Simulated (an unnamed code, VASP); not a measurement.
**Two plane-wave programs on C**

```xyz
2
Lattice="1.2280 0.7090 3.3470 -1.2280 0.7090 3.3470 0.0000 -1.4180 3.3470" Properties=species:S:1:pos:R:3 pbc="T T T"
C     0.1061    0.1061    1.7967
C     0.0000    0.0000    8.3943
```

Alike in both runs: task single point; functional LDA; k mesh 12 × 12 × 12; occupations gaussian, width 0.05 eV; no spin polarisation.

```csv
,VASP,unnamed code
version,VASP 6.6.1,unnamed code
potentials or method,"VASP PAW LDA potentials, release 64 (C)","scalar-relativistic, plane waves, PAW"
plane-wave cutoff (eV),520,420
valence electrons in the cell,8,8
```

```csv
,VASP,unnamed code,unnamed code less VASP
gap on the k mesh at the Fermi level (eV),none,none,-
pressure (GPa),7.8,7.1,-0.65
"traceless stress, the component that is largest in VASP (GPa)",17.82,17.32,-0.499
rms of the force components (eV/Å),5.379,5.385,+0.0060
```

LDA's correlation is that of Perdew and Zunger in VASP and of Perdew and Wang (1992) in the unnamed code. Atom by atom the forces differ by 0.007 eV/Å (rms over components). A gap of «none» marks a metal or a gap that the smearing closes.

Cost of the runs:

- unnamed code: 24 s of wall time on 1 thread of an Intel Xeon at 2.5 GHz (Skylake/Cascade Lake), started by `dft run input.yaml --threads 1 --pin off --max-ram 2560MiB --backend cpu --events-out ev --progress --plain --runs-dir out`.

Each run was timed once on a host shared with other jobs, which can slow it. A run may also have computed things that aren't shown. The unnamed code was a development build. These times show the scale of the cost.
